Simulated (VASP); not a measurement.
# Ti17Sn7O48 (P1) in VASP: single point with PBEsol

Aim: the single point of Ti17Sn7O48 with PBEsol.

Everything below comes from runs of VASP 6.6.1. Logs are shortened: lines on timing, memory, paths and dates and some standing lists are left out, and cuts for length are marked.

**1. The cell of the first run**

The typed cell holds 72 atoms: a = 9.315 Å, b = 9.317 Å, c = 9.041 Å, α = 90.00°, β = 90.00°, γ = 90.00°.

**2. Single point, PBEsol**

Input file INCAR:

```
  PREC = Accurate
  ENCUT = 520
  EDIFF = 1E-6
  ISMEAR = -1
  SIGMA = 0.05
  LREAL = Auto
  LASPH = True
  NELM = 80
  ALGO = Normal
  ISIF = 2
  LWAVE = False
  LCHARG = False
  GGA = PS
  NBANDS = 337
```

Input file KPOINTS:

```
Automatic mesh
0
Gamma
  1 1 1
  0.5 0.5 0.5
```

Input file POSCAR:

```
Ti17Sn7O48
1.0
    9.3152748210      0.0000000000      0.0000000000
    0.0000000000      9.3174992435      0.0000000000
    0.0000000000      0.0000000000      9.0411231748
Ti Sn O
17 7 48
Direct
    0.0086330000      0.9943810000      0.0047700000
    0.0036330000      0.0002180000      0.3388550000
    0.0003170000      0.0073830000      0.6635650000
    0.0030540000      0.5071970000      0.3428880000
    0.0053690000      0.5004680000      0.6586750000
    0.4947020000      0.0006740000      0.0041670000
    0.4958910000      0.0071210000      0.3267630000
    0.4965690000      0.4982820000      0.9940650000
    0.4925700000      0.5066150000      0.6720250000
    0.2397550000      0.2504040000      0.1750890000
    0.2517070000      0.2491370000      0.5098180000
    0.2510760000      0.2507650000      0.8423900000
    0.2578020000      0.7537770000      0.1615460000
    0.2472140000      0.7520930000      0.4922080000
    0.2406710000      0.7545120000      0.8264390000
    0.7471300000      0.2625210000      0.4995600000
    0.7442000000      0.7613530000      0.5004620000
    0.0080120000      0.4987900000      0.9990300000
    0.4954630000      0.9999740000      0.6652840000
    0.4951080000      0.4994800000      0.3346110000
    0.7510470000      0.2458620000      0.1706190000
    0.7514720000      0.2468090000      0.8295420000
    0.7515570000      0.7501810000      0.1694440000
    0.7509890000      0.7486900000      0.8290040000
    0.1525840000      0.1533390000      0.0006190000
    0.1520360000      0.1508050000      0.3325420000
    0.1557440000      0.1501830000      0.6654710000
    0.1580560000      0.6579220000      0.9986880000
    0.1554930000      0.6527150000      0.3328270000
    0.1516020000      0.6539330000      0.6681750000
    0.6471280000      0.1461370000      0.9998770000
    0.6475270000      0.1495170000      0.3441930000
    0.6548840000      0.1497140000      0.6558550000
    0.6490360000      0.6461680000      0.9997380000
    0.6540710000      0.6511580000      0.3432010000
    0.6465570000      0.6509990000      0.6548330000
    0.3420590000      0.3495810000      0.9999860000
    0.3425180000      0.3414040000      0.3339790000
    0.3489120000      0.3432350000      0.6649570000
    0.3454480000      0.8496880000      0.9994090000
    0.3474110000      0.8447950000      0.3337110000
    0.3415830000      0.8437960000      0.6657310000
    0.8524320000      0.3449860000      0.9997570000
    0.8500660000      0.3506770000      0.3433740000
    0.8533060000      0.3485230000      0.6565610000
    0.8583550000      0.8473970000      0.9993850000
    0.8529720000      0.8502780000      0.3430230000
    0.8499230000      0.8525490000      0.6555130000
    0.1003740000      0.3975060000      0.1768420000
    0.1015160000      0.4030810000      0.4990840000
    0.1031860000      0.3977980000      0.8218760000
    0.1017200000      0.9029920000      0.1668450000
    0.1005760000      0.9019750000      0.4997820000
    0.0996790000      0.9021880000      0.8330450000
    0.5934740000      0.4021140000      0.1581180000
    0.5977840000      0.3994650000      0.5093400000
    0.5923640000      0.4059530000      0.8320070000
    0.5930390000      0.9071280000      0.1674730000
    0.5965500000      0.8992650000      0.4898330000
    0.5946220000      0.9034900000      0.8414630000
    0.4010250000      0.0966760000      0.1670960000
    0.3950000000      0.0973100000      0.4896420000
    0.3991350000      0.1014030000      0.8417190000
    0.3999580000      0.6024590000      0.1579660000
    0.3935100000      0.5975420000      0.5097740000
    0.4015000000      0.5973870000      0.8323760000
    0.9079600000      0.0889600000      0.1678060000
    0.9107230000      0.0977950000      0.4994570000
    0.9099580000      0.0908380000      0.8315970000
    0.9073060000      0.5938460000      0.1761030000
    0.9092230000      0.5978920000      0.5003920000
    0.9048540000      0.5921090000      0.8224180000
```

Potentials or basis: VASP PAW PBE potentials, release 64 (Ti_sv, Sn_d, O).

Run with:

```bash
$ cat potpaw_PBE.64/Ti_sv/POTCAR potpaw_PBE.64/Sn_d/POTCAR potpaw_PBE.64/O/POTCAR > POTCAR
$ mpirun -np 1 vasp_std > vasp.out
```

OUTCAR:

```text
PREC = Accurate
   ENCUT = 520
   EDIFF = 1E-6
   ISMEAR = -1
   LREAL = Auto
   LASPH = True
   NELM = 80
   ISIF = 2
   GGA = PS

 ion  position               nearest neighbor table
   1  0.009  0.994  0.005-  52 1.90  67 1.96  46 1.96  54 1.97  25 2.00  69 2.03
   2  0.004  0.000  0.339-  68 1.92  53 1.94  67 1.97  26 1.97  47 1.98  52 2.02
   3  0.000  0.007  0.664-  68 1.90  69 1.90  27 1.97  53 2.01  48 2.01  54 2.04
   4  0.003  0.507  0.343-  71 1.87  70 1.93  50 1.94  29 1.97  49 2.03  44 2.04   5 2.86  18 3.11

   5  0.005  0.500  0.659-  71 1.92  50 1.93  72 1.95  30 1.98  51 1.98  45 2.00   4 2.86  18 3.08
[... 17 lines left out ...]
  17  0.744  0.761  0.500-  59 1.88  48 1.91  47 1.93  35 1.94  36 1.96  71 2.16  24 2.97  23 3.00

  18  0.008  0.499  0.999-  28 2.04  43 2.04  49 2.05  70 2.06  72 2.06  51 2.06   5 3.08   4 3.11
                            24 3.68  23 3.68  22 3.68  21 3.70
  19  0.495  1.000  0.665-  33 2.04  42 2.04  60 2.05  62 2.05  63 2.06  59 2.07   7 3.06   6 3.06
                            22 3.63  24 3.65
  20  0.495  0.499  0.335-  38 2.05  35 2.05  55 2.05  65 2.06  64 2.06  56 2.07   9 3.05   8 3.08
                            23 3.66  21 3.67
  21  0.751  0.246  0.171-  43 2.03  31 2.05  32 2.05  44 2.06  67 2.07  55 2.07  16 2.98  22 3.08
                            20 3.67  18 3.70
  22  0.751  0.247  0.830-  43 2.02  33 2.02  31 2.05  45 2.06  69 2.07  57 2.10  16 2.99  21 3.08
                            19 3.63  18 3.68
  23  0.752  0.750  0.169-  35 2.04  46 2.04  34 2.05  47 2.06  70 2.06  58 2.08  17 3.00  24 3.08
                            20 3.66  18 3.68
  24  0.751  0.749  0.829-  72 2.05  34 2.05  60 2.05  46 2.05  48 2.06  36 2.06  17 2.97  23 3.08
                            19 3.65  18 3.68
  25  0.153  0.153  0.001-  12 1.93  10 1.99   1 2.00
  26  0.152  0.151  0.333-  10 1.89   2 1.97  11 2.07
  27  0.156  0.150  0.665-  11 1.91   3 1.97  12 2.06
  28  0.158  0.658  0.999-  15 1.96  13 1.96  18 2.04
  29  0.155  0.653  0.333-  14 1.91   4 1.97  13 2.05
[... 41 lines left out ...]
  71  0.909  0.598  0.500-   4 1.87   5 1.92  17 2.16
  72  0.905  0.592  0.822-   5 1.95  24 2.05  18 2.06

  LATTYP: Found a simple orthorhombic cell.
 ALAT       =     9.0411231748
 B/A-ratio  =     1.0303227421
 C/A-ratio  =     1.0305687760

  Lattice vectors:

 A1 = (   0.0000000000,   0.0000000000,   9.0411231748)
 A2 = (   9.3152748210,   0.0000000000,   0.0000000000)
 A3 = (   0.0000000000,   9.3174992435,   0.0000000000)

Analysis of symmetry for initial positions (statically):
=====================================================================
 Subroutine PRICEL returns:
 Original cell was already a primitive cell.

 Routine SETGRP: Setting up the symmetry group for a
 simple orthorhombic supercell.

 Subroutine GETGRP returns: Found  1 space group operations
 (whereof  1 operations were pure point group operations)
 out of a pool of  8 trial point group operations.

The static configuration has the point symmetry C_1 .

Analysis of symmetry for dynamics (positions and initial velocities):
=====================================================================
 Subroutine PRICEL returns:
 Original cell was already a primitive cell.

 Routine SETGRP: Setting up the symmetry group for a
 simple orthorhombic supercell.

 Subroutine GETGRP returns: Found  1 space group operations
 (whereof  1 operations were pure point group operations)
 out of a pool of  8 trial point group operations.

The dynamic configuration has the point symmetry C_1 .

 Subroutine INISYM returns: Found  1 space group operations
 (whereof  1 operations are pure point group operations),
 and found     1 'primitive' translations

----------------------------------------------------------------------------------------

[... 172 lines left out ...]
     0.107350563  0.000000000  0.000000000     1.000000000  0.000000000  0.000000000
     0.000000000  0.107324935  0.000000000     0.000000000  1.000000000  0.000000000
     0.000000000  0.000000000  0.110605727     0.000000000  0.000000000  1.000000000

  Length of vectors
     0.107350563  0.107324935  0.110605727

  Shift w.r.t. Gamma in fractional coordinates (k-lattice)
     0.500000000  0.500000000  0.500000000

 Subroutine IBZKPT returns following result:
 ===========================================

 Found      1 irreducible k-points:

 Following reciprocal coordinates:
            Coordinates               Weight
  0.500000  0.500000  0.500000      1.000000
   k-points           NKPTS =      1   k-points in BZ     NKDIM =      1   number of bands    NBANDS=    337
   number of dos      NEDOS =    301   number of ions     NIONS =     72
   total plane-waves  NPLWV = 343000
   dimension x,y,z NGX =    70 NGY =   70 NGZ =   70
   dimension x,y,z NGXF=   140 NGYF=  140 NGZF=  140
   ions per type =              17   7  48
   NGX,Y,Z   is equivalent  to a cutoff of  12.49, 12.49, 12.87 a.u.
   NGXF,Y,Z  is equivalent  to a cutoff of  24.99, 24.98, 25.74 a.u.
 SYSTEM =  unknown system
   PREC   = accura    normal or accurate (medium, high low for compatibility)
   ISTART =      0    job   : 0-new  1-cont  2-samecut
   ICHARG =      2    charge: 1-file 2-atom 10-const
   ISPIN  =      1    spin polarized calculation?
   LNONCOLLINEAR =      F non collinear calculations
   LSORBIT =      F    spin-orbit coupling
   LASPH  =      T    aspherical Exc in radial PAW
   ENCUT  =  520.0 eV  38.22 Ry    6.18 a.u.  17.32 17.32 16.81*2*pi/ulx,y,z
   NELM   =     80;   NELMIN=  2; NELMDL= -5     # of ELM steps
   EDIFF  = 0.1E-05   stopping-criterion for ELM
   LREAL  =      T    real-space projection
   EDIFFG = 0.1E-04   stopping-criterion for IOM
   NSW    =      0    number of steps for IOM
   IBRION =     -1    ionic relax: 0-MD 1-quasi-New 2-CG
   NFREE  =      0    steps in history (QN), initial steepest desc. (CG)
   ISIF   =      2    stress and relaxation
   ISYM   =      2    0-nonsym 1-usesym 2-fastsym
   POTIM  = 0.5000    time-step for ionic-motion
   TEBEG  =    0.0;   TEEND  =   0.0 temperature during run
   PSTRESS=    0.0 pullay stress
   NELECT =     590.0000    total number of electrons
   NUPDOWN=      -1.0000    fix difference up-down
   EMIN   =  10.00;   EMAX   =-10.00  energy-range for DOS
   EFERMI =   0.00;   METHOD = LEGACY
   ISMEAR =    -1;   SIGMA  =   0.05  broadening in eV -4-tet -1-fermi 0-gaus
   EFERMI_NEDOS =   21; number of points for ismear=-14 and -15
   IALGO  =     38    algorithm
   IMIX   =      4    mixing-type and parameters
     AMIX     =   0.40;   BMIX     =  1.00
     AMIX_MAG =   1.60;   BMIX_MAG =  1.00
  volume/ion in A,a.u.               =      10.90        73.55
  Fermi-wavevector in a.u.,A,eV,Ry     =   1.488629  2.813100 30.150716  2.216015
  Thomas-Fermi vector in A             =   2.601639
   LORBIT       =      0    0 simple, 1 ext, 2 COOP (PROOUT), +10 PAW based schemes
   GGA     = PS    functional components
   LHFCALC =     F    Hartree Fock is set to
   AEXX    =    0.0000 exact exchange contribution
   IVDW    =     0    specifies the selected vdW correction
   LEPSILON=     F    determine dielectric tensor
   LRPA    =     F    only Hartree local field effects (RPA)
 non-spin polarized calculation
  energy-cutoff  :      520.00
  volume of cell :      784.72
 maximum number of plane-waves:     21160
 NGX is ok and might be reduce to    70

 number of electron     590.0000005 magnetization

 Free energy of the ion-electron system (eV)
  ---------------------------------------------------
  ext. energy  EPLUGINS =         0.00000000
  ---------------------------------------------------
  free energy    TOTEN  =      -614.46461377 eV

  energy without entropy =     -614.46461377  energy(sigma->0) =     -614.46461377

 E-fermi :   6.0000     XC(G=0): -11.6222

 val. band max:        4.6727200294   @ k =   0.5000   0.5000   0.5000
 cond. band min:       7.3933539830   @ k =   0.5000   0.5000   0.5000
 fundamental gap:      2.7206339536
 Fermi energy:         5.9999599975

 k-point     1 :       0.5000    0.5000    0.5000
  band No.  band energies     occupation
      1     -51.5301      2.00000
      2     -51.5259      2.00000
      3     -51.5090      2.00000
      4     -51.4928      2.00000
      5     -51.4798      2.00000
      6     -51.4711      2.00000
[... 299 lines left out ...]
    306       7.6990      0.00000
    307       7.7101      0.00000
 [bands above 307 left out]

------------------------ aborting loop because EDIFF is reached ----------------------------------------

  FORCE on cell =-STRESS in cart. coord.  units (eV):
  Direction    XX          YY          ZZ          XY          YZ          ZX
  --------------------------------------------------------------------------------------
  -------------------------------------------------------------------------------------
  Total        2.8688100      2.9097970      3.9869725     -1.6003049     -0.0418407     -0.1285293
  in kB        5.8572659      5.9409494      8.1402248     -3.2673517     -0.0854264     -0.2624190
  external PRESSURE =       6.6461467 kB  Pullay stress =       0.0000000 kB

 VOLUME and BASIS-vectors are now :
 -----------------------------------------------------------------------------
  energy-cutoff  :      520.00
  volume of cell :      784.72
      direct lattice vectors                 reciprocal lattice vectors
     9.315274821  0.000000000  0.000000000     0.107350563  0.000000000  0.000000000
     0.000000000  9.317499244  0.000000000     0.000000000  0.107324935  0.000000000
     0.000000000  0.000000000  9.041123175     0.000000000  0.000000000  0.110605727

 POSITION                                       TOTAL-FORCE (eV/Angst)
 -----------------------------------------------------------------------------------
      0.08042      9.26514      0.04313         0.000242      0.019589     -0.014700
      0.03384      0.00203      3.06363         0.000904     -0.008183     -0.015148
      0.00295      0.06879      5.99937         0.008176     -0.022678      0.010808
      0.02845      4.72581      3.10009         0.007581     -0.024296     -0.026800
      0.05001      4.66311      5.95516        -0.004733     -0.009149      0.023388
      4.60829      0.00628      0.03767        -0.006753      0.001909     -0.016705
[... 64 lines left out ...]
      8.46966      5.57086      4.52411        -0.049588      0.045478      0.013023
      8.42896      5.51698      7.43558        -0.012287      0.005315     -0.002562
 -----------------------------------------------------------------------------------
    total drift:                               -0.061209      0.012065      0.006282

  FREE ENERGIE OF THE ION-ELECTRON SYSTEM (eV)
  ---------------------------------------------------
  free  energy   TOTEN  =      -614.4646137701 eV

  energy  without entropy=     -614.4646137700  energy(sigma->0) =     -614.46461377
```

It took 11 min on 1 thread of Intel Xeon 8481C, shared host; peak memory 0.8 GiB.

Results:

```yaml
Free_energy: -614.4646 eV
Pressure: 0.7 GPa
Largest_force: 0.069 eV/Å
Band_gap_on_the_k_mesh: 2.72 eV
```

Forces on the atoms (eV/Å):
```
Ti   0.000  0.020 -0.015
Ti   0.001 -0.008 -0.015
Ti   0.008 -0.023  0.011
Ti   0.008 -0.024 -0.027
Ti  -0.005 -0.009  0.023
Ti  -0.007  0.002 -0.017
Ti   0.005 -0.017  0.029
Ti  -0.011  0.013  0.024
Ti   0.007 -0.016 -0.028
Ti   0.036 -0.014 -0.029
Ti  -0.008 -0.003 -0.039
Ti  -0.007 -0.009 -0.038
Ti  -0.018 -0.004  0.012
Ti   0.010 -0.011  0.031
Ti   0.033 -0.006  0.038
Ti   0.005 -0.046  0.009
Ti   0.023 -0.046  0.005
Sn  -0.005 -0.002 -0.004
Sn   0.003  0.001 -0.011
Sn   0.002 -0.004  0.001
Sn  -0.005  0.006  0.005
Sn  -0.020  0.009 -0.008
Sn  -0.004  0.015  0.002
Sn  -0.005  0.005 -0.012
O   -0.018 -0.019  0.002
O   -0.018 -0.018  0.015
O   -0.010 -0.014  0.017
O   -0.003 -0.005  0.002
O   -0.005 -0.011 -0.019
O   -0.015 -0.016 -0.013
O   -0.017 -0.019  0.000
O   -0.007 -0.011  0.012
O   -0.013 -0.013 -0.013
O   -0.023 -0.018  0.002
O   -0.016 -0.016  0.008
O   -0.015 -0.016 -0.008
O    0.013  0.020  0.024
O    0.010  0.005  0.006
O    0.027  0.023  0.020
O    0.021  0.013 -0.019
O    0.032  0.023 -0.004
O    0.010  0.003 -0.009
O    0.017  0.018  0.002
O    0.030  0.028 -0.007
O    0.026  0.024  0.005
O    0.021  0.015 -0.005
O    0.019  0.018  0.001
O    0.025  0.023  0.003
O   -0.004  0.003  0.011
O    0.029 -0.024 -0.007
O    0.012 -0.010 -0.016
O    0.019 -0.017  0.022
O    0.013 -0.009  0.013
O   -0.007  0.009 -0.008
O    0.015 -0.008 -0.008
O   -0.005  0.005  0.019
O    0.023 -0.020 -0.015
O    0.020 -0.019  0.005
O   -0.008  0.005 -0.017
O    0.009 -0.008  0.012
O   -0.037  0.035 -0.010
O   -0.013  0.009 -0.011
O   -0.009  0.012  0.004
O   -0.003  0.004 -0.009
O   -0.021  0.018  0.007
O   -0.035  0.037  0.016
O   -0.010  0.008  0.004
O   -0.042  0.041 -0.003
O   -0.008  0.007  0.013
O   -0.011  0.009 -0.007
O   -0.050  0.045  0.013
O   -0.012  0.005 -0.003
```

Caveat: the k points lie up to 0.69 Å⁻¹ apart; the PAW data sets were made with another functional, which shifts forces and pressure a little; spin-orbit coupling is left out, which moves the levels of the heavy elements; a shifted mesh leaves out Γ, where band edges can lie. A k mesh can miss the band edges.
